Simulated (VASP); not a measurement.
# B16CN16O in VASP: single point with PBEsol

Aim: the single point of B16CN16O with PBEsol.

All numbers are computed with VASP 6.6.1; they aren't measurements. Logs are shortened: lines on timing, memory, paths and dates and some standing lists are left out, and cuts for length are marked.

**1. The cell of the first run**

The cell holds a slab with vacuum, 34 atoms: a = 10.040 Å, b = 10.040 Å, c = 13.000 Å, α = 90.00°, β = 90.00°, γ = 120.00°.

**2. Single point, PBEsol**

INCAR reads:

```
SYSTEM = B16CN16O
PREC = Accurate
ENCUT = 520
EDIFF = 1E-6
ISMEAR = 0
SIGMA = 0.05
LREAL = Auto
LASPH = .TRUE.
NELM = 120
ALGO = Normal
ISIF = 2
LWAVE = .FALSE.
LCHARG = .TRUE.
GGA = PS
LELF = .TRUE.
LVHAR = .TRUE.
NBANDS = 92
GGA_COMPAT = .FALSE.
NELMDL = -8
```

KPOINTS reads:

```
Automatic mesh
0
G
  1 1 1
  0 0 0
```

POSCAR reads:

```
B16CN16O
1.0
   10.0400000000      0.0000000000      0.0000000000
   -5.0200000000      8.6948950000      0.0000000000
    0.0000000000      0.0000000000     13.0000000000
B N C O
16 16 1 1
Direct
   -0.0075009997      0.0002073631      0.0666062308
   -0.0075005329      0.2501152688      0.0666170000
   -0.0074851138      0.5001698123      0.0668582308
   -0.0074900327      0.7501928430      0.0668440000
    0.2424833641      0.0001798757      0.0667439231
    0.2424954669      0.2501648381      0.0666981538
    0.2424950844      0.5001485354      0.0668099231
    0.2424781946      0.7501623654      0.0668714615
    0.4924831897      0.0001847061      0.0667194615
    0.4925157617      0.2501934756      0.0667736154
    0.4925256454      0.5001757928      0.0668496154
    0.4925240238      0.7501647806      0.0668611538
    0.7426776853      0.0002378407      0.0668820769
    0.7425701698      0.2502317739      0.0667997692
    0.7425360436      0.5002001749      0.0668932308
    0.7425645358      0.7501985935      0.0669338462
    0.1591884856      0.0835130269      0.0666495385
    0.1591878335      0.3335135157      0.0666876154
    0.1591863231      0.5835130844      0.0668502308
    0.1591854215      0.8335120781      0.0667977692
    0.4091842192      0.0835162472      0.0667226923
    0.4091924359      0.3335175410      0.0667733846
    0.4091878787      0.5835140045      0.0668524615
    0.4091933088      0.8335212789      0.0669157692
    0.6591718059      0.0835123368      0.0668150769
    0.6591929647      0.3335180011      0.0668624615
    0.6591936127      0.5835222852      0.0669301538
    0.6591837470      0.8335212789      0.0669550000
    0.9092242789      0.0835284382      0.0661784615
    0.9091847756      0.3335109855      0.0667924615
    0.9091870891      0.5835126244      0.0668873077
    0.9091880574      0.8335127681      0.0667925385
    0.6904054974      0.0006113932      0.3157430000
    0.5766341056     -0.0342435418      0.3547247692
```

Potentials or basis: VASP PAW PBE potentials, release 64 (B, N, C, O).

Launch:

```console
cat potpaw_PBE.64/B/POTCAR potpaw_PBE.64/N/POTCAR potpaw_PBE.64/C/POTCAR potpaw_PBE.64/O/POTCAR > POTCAR
mpirun -np 1 vasp_gam > vasp.out
```

OUTCAR:

```text
SYSTEM = B16CN16O
   PREC = Accurate
   ENCUT = 520
   EDIFF = 1E-6
   ISMEAR = 0
   LREAL = Auto
   LASPH = .TRUE.
   NELM = 120
   ISIF = 2
   GGA = PS
   NELMDL = -8

 ion  position               nearest neighbor table
   1  0.992  0.000  0.067-  29 1.45  17 1.45  32 1.45
   2  0.992  0.250  0.067-  29 1.45  18 1.45  30 1.45
   3  0.993  0.500  0.067-  30 1.45  31 1.45  19 1.45
   4  0.993  0.750  0.067-  32 1.45  20 1.45  31 1.45
   5  0.242  0.000  0.067-  17 1.45  20 1.45  21 1.45
   6  0.242  0.250  0.067-  17 1.45  18 1.45  22 1.45
[... 24 lines left out ...]
  31  0.909  0.584  0.067-  15 1.45   3 1.45   4 1.45
  32  0.909  0.834  0.067-  16 1.45   4 1.45   1 1.45
  33  0.690  0.001  0.316-  34 1.13
  34  0.577  0.966  0.355-  33 1.13

  LATTYP: Found a hexagonal cell.
 ALAT       =    10.0400000000
 C/A-ratio  =     1.2948207171

  Lattice vectors:

 A1 = (  10.0400000000,   0.0000000000,   0.0000000000)
 A2 = (  -5.0200000000,   8.6948950000,   0.0000000000)
 A3 = (   0.0000000000,   0.0000000000,  13.0000000000)

Analysis of symmetry for initial positions (statically):
=====================================================================
 Subroutine PRICEL returns:
 Original cell was already a primitive cell.

 Routine SETGRP: Setting up the symmetry group for a
 hexagonal supercell.

 Subroutine GETGRP returns: Found  1 space group operations
 (whereof  1 operations were pure point group operations)
 out of a pool of 24 trial point group operations.

The static configuration has the point symmetry C_1 .

Analysis of symmetry for dynamics (positions and initial velocities):
=====================================================================
 Subroutine PRICEL returns:
 Original cell was already a primitive cell.

 Routine SETGRP: Setting up the symmetry group for a
 hexagonal supercell.

 Subroutine GETGRP returns: Found  1 space group operations
 (whereof  1 operations were pure point group operations)
 out of a pool of 24 trial point group operations.

The dynamic configuration has the point symmetry C_1 .

 Subroutine INISYM returns: Found  1 space group operations
 (whereof  1 operations are pure point group operations),
 and found     1 'primitive' translations

----------------------------------------------------------------------------------------

                                     Primitive cell

  volume of cell :    1134.8577

  direct lattice vectors                    reciprocal lattice vectors
    10.040000000  0.000000000  0.000000000     0.099601594  0.057505007  0.000000000
    -5.020000000  8.694895000  0.000000000     0.000000000  0.115010014  0.000000000
     0.000000000  0.000000000 13.000000000     0.000000000  0.000000000  0.076923077

  length of vectors
    10.040000000 10.039999953 13.000000000     0.115010014  0.115010014  0.076923077

  position of ions in fractional coordinates (direct lattice)
     0.992499000  0.000207363  0.066606231
     0.992499467  0.250115269  0.066617000
     0.992514886  0.500169812  0.066858231
     0.992509967  0.750192843  0.066844000
     0.242483364  0.000179876  0.066743923
     0.242495467  0.250164838  0.066698154
[... 26 lines left out ...]
     0.690405497  0.000611393  0.315743000
     0.576634106  0.965756458  0.354724769

  ion indices of the primitive-cell ions
   primitive index   ion index
                 1           1
                 2           2
                 3           3
                 4           4
                 5           5
                 6           6
[... 26 lines left out ...]
                33          33
                34          34

----------------------------------------------------------------------------------------

 KPOINTS: Automatic mesh

Automatic generation of k-mesh.
 Grid dimensions read from file:
 generate k-points for:    1    1    1

 Generating k-lattice:

  Cartesian coordinates                     Fractional coordinates (reciprocal lattice)
     0.099601594  0.057505007  0.000000000     1.000000000  0.000000000  0.000000000
     0.000000000  0.115010014  0.000000000     0.000000000  1.000000000  0.000000000
     0.000000000  0.000000000  0.076923077     0.000000000  0.000000000  1.000000000

  Length of vectors
     0.115010014  0.115010014  0.076923077

  Shift w.r.t. Gamma in fractional coordinates (k-lattice)
     0.000000000  0.000000000  0.000000000

 Subroutine IBZKPT returns following result:
 ===========================================

 Found      1 irreducible k-points:

 Following reciprocal coordinates:
            Coordinates               Weight
  0.000000  0.000000  0.000000      1.000000
   k-points           NKPTS =      1   k-points in BZ     NKDIM =      1   number of bands    NBANDS=     92
   number of dos      NEDOS =    301   number of ions     NIONS =     34
   total plane-waves  NPLWV = 627200
   dimension x,y,z NGX =    80 NGY =   80 NGZ =   98
   dimension x,y,z NGXF=   160 NGYF=  160 NGZF=  196
   ions per type =              16  16   1   1
   NGX,Y,Z   is equivalent  to a cutoff of  13.25, 13.25, 12.53 a.u.
   NGXF,Y,Z  is equivalent  to a cutoff of  26.49, 26.49, 25.06 a.u.
 SYSTEM =  B16CN16O
   PREC   = accura    normal or accurate (medium, high low for compatibility)
   ISTART =      0    job   : 0-new  1-cont  2-samecut
   ICHARG =      2    charge: 1-file 2-atom 10-const
   ISPIN  =      1    spin polarized calculation?
   LNONCOLLINEAR =      F non collinear calculations
   LSORBIT =      F    spin-orbit coupling
   LASPH  =      T    aspherical Exc in radial PAW
   ENCUT  =  520.0 eV  38.22 Ry    6.18 a.u.  18.67 18.67 24.17*2*pi/ulx,y,z
   NELM   =    120;   NELMIN=  2; NELMDL= -8     # of ELM steps
   EDIFF  = 0.1E-05   stopping-criterion for ELM
   LREAL  =      T    real-space projection
   EDIFFG = 0.1E-04   stopping-criterion for IOM
   NSW    =      0    number of steps for IOM
   IBRION =     -1    ionic relax: 0-MD 1-quasi-New 2-CG
   NFREE  =      0    steps in history (QN), initial steepest desc. (CG)
   ISIF   =      2    stress and relaxation
   ISYM   =      2    0-nonsym 1-usesym 2-fastsym
   POTIM  = 0.5000    time-step for ionic-motion
   TEBEG  =    0.0;   TEEND  =   0.0 temperature during run
   PSTRESS=    0.0 pullay stress
   NELECT =     138.0000    total number of electrons
   NUPDOWN=      -1.0000    fix difference up-down
   EMIN   =  10.00;   EMAX   =-10.00  energy-range for DOS
   EFERMI =   0.00;   METHOD = LEGACY
   ISMEAR =     0;   SIGMA  =   0.05  broadening in eV -4-tet -1-fermi 0-gaus
   EFERMI_NEDOS =   21; number of points for ismear=-14 and -15
   IALGO  =     38    algorithm
   IMIX   =      4    mixing-type and parameters
     AMIX     =   0.40;   BMIX     =  1.00
     AMIX_MAG =   1.60;   BMIX_MAG =  1.00
  volume/ion in A,a.u.               =      33.38       225.25
  Fermi-wavevector in a.u.,A,eV,Ry     =   0.811062  1.532685  8.950206  0.657822
  Thomas-Fermi vector in A             =   1.920352
   LORBIT       =      0    0 simple, 1 ext, 2 COOP (PROOUT), +10 PAW based schemes
   GGA     = PS    functional components
   LHFCALC =     F    Hartree Fock is set to
   AEXX    =    0.0000 exact exchange contribution
   IVDW    =     0    specifies the selected vdW correction
   LEPSILON=     F    determine dielectric tensor
   LRPA    =     F    only Hartree local field effects (RPA)
 non-spin polarized calculation
 Gauss-broadening in eV      SIGMA  =   0.05
  energy-cutoff  :      520.00
  volume of cell :     1134.86
 maximum number of plane-waves:     15280
 NGX is ok and might be reduce to    80
   NGX = 37   NGY = 37   NGZ = 49

 number of electron     137.9999987 magnetization

 Free energy of the ion-electron system (eV)
  ---------------------------------------------------
  ext. energy  EPLUGINS =         0.00000000
  ---------------------------------------------------
  free energy    TOTEN  =      -307.29719997 eV

  energy without entropy =     -307.29719997  energy(sigma->0) =     -307.29719997

 E-fermi :  -4.3604     XC(G=0):  -3.5265

 val. band max:       -4.5968337448   @ k =   0.0000   0.0000   0.0000
 cond. band min:       0.1358796207   @ k =   0.0000   0.0000   0.0000
 fundamental gap:      4.7327133655
 Fermi energy:        -4.3604231111

 k-point     1 :       0.0000    0.0000    0.0000
  band No.  band energies     occupation
      1     -27.1070      2.00000
      2     -21.2747      2.00000
      3     -20.1278      2.00000
      4     -20.1260      2.00000
      5     -20.1228      2.00000
      6     -20.1206      2.00000
[... 73 lines left out ...]
     80       1.9935      0.00000
     81       2.0092      0.00000
 [bands above 81 left out]

------------------------ aborting loop because EDIFF is reached ----------------------------------------

  FORCE on cell =-STRESS in cart. coord.  units (eV):
  Direction    XX          YY          ZZ          XY          YZ          ZX
  --------------------------------------------------------------------------------------
  -------------------------------------------------------------------------------------
  Total       -3.4815260     -4.2831372     -0.1211534      0.2594060     -0.1446385     -0.4358263
  in kB       -4.9151732     -6.0468774     -0.1710428      0.3662260     -0.2041988     -0.6152939
  external PRESSURE =      -3.7110311 kB  Pullay stress =       0.0000000 kB

 VOLUME and BASIS-vectors are now :
 -----------------------------------------------------------------------------
  energy-cutoff  :      520.00
  volume of cell :     1134.86
      direct lattice vectors                 reciprocal lattice vectors
    10.040000000  0.000000000  0.000000000     0.099601594  0.057505007  0.000000000
    -5.020000000  8.694895000  0.000000000     0.000000000  0.115010014  0.000000000
     0.000000000  0.000000000 13.000000000     0.000000000  0.000000000  0.076923077

 POSITION                                       TOTAL-FORCE (eV/Angst)
 -----------------------------------------------------------------------------------
      9.96365      0.00180      0.86588         0.001024     -0.000762     -0.000189
      8.70912      2.17473      0.86602         0.000391      0.000924     -0.000214
      7.45400      4.34892      0.86916         0.000899     -0.000200     -0.000332
      6.19883      6.52285      0.86897         0.001038     -0.000745     -0.000263
      2.43363      0.00156      0.86767         0.000496     -0.000577     -0.000318
      1.17883      2.17516      0.86708         0.000617      0.000200     -0.000292
[... 26 lines left out ...]
      6.92860      0.00532      4.10466         0.877198      0.276273     -0.460909
      0.94131      8.39715      4.61142        -0.883880     -0.275124      0.461034
 -----------------------------------------------------------------------------------
    total drift:                                0.007927     -0.020652     -0.006513

  FREE ENERGIE OF THE ION-ELECTRON SYSTEM (eV)
  ---------------------------------------------------
  free  energy   TOTEN  =      -307.2971999711 eV

  energy  without entropy=     -307.2971999711  energy(sigma->0) =     -307.29719997
```

Run time: 8.6 min. Hardware: 1 thread of Intel Xeon 8481C, shared host; peak memory 1.1 GiB.

What came out:

```
Free energy            : -307.2972 eV
Largest force          : 1.034 eV/Å
Band gap on the k mesh : 4.73 eV
```

Forces in eV/Å, atoms in the order of the input:
```
B    0.001 -0.001  0.000
B    0.000  0.001  0.000
B    0.001  0.000  0.000
B    0.001 -0.001  0.000
B    0.000 -0.001  0.000
B    0.001  0.000  0.000
B    0.000  0.000  0.000
B    0.000 -0.001  0.000
B    0.000 -0.001 -0.001
B    0.001 -0.001 -0.001
B    0.001  0.000  0.000
B    0.000 -0.001  0.000
B    0.000 -0.001 -0.002
B    0.001 -0.001  0.000
B    0.001 -0.001  0.000
B    0.001 -0.001 -0.001
N    0.000  0.000  0.000
N    0.000  0.000  0.001
N    0.000  0.000  0.000
N    0.000  0.000  0.000
N    0.000  0.000  0.000
N    0.000  0.000  0.000
N    0.000  0.000  0.000
N    0.000  0.001  0.000
N    0.000  0.000  0.001
N    0.000  0.000  0.000
N   -0.001  0.001  0.000
N    0.000  0.001  0.001
N    0.000  0.000  0.001
N    0.000  0.000  0.000
N   -0.001  0.000  0.000
N    0.000  0.001  0.001
C    0.877  0.276 -0.461
O   -0.884 -0.275  0.461
```

Caveat: the k points lie up to 0.72 Å⁻¹ apart; there is no dipole correction, which matters where the two faces differ; the PAW data sets were made with another functional, which shifts forces and pressure a little.
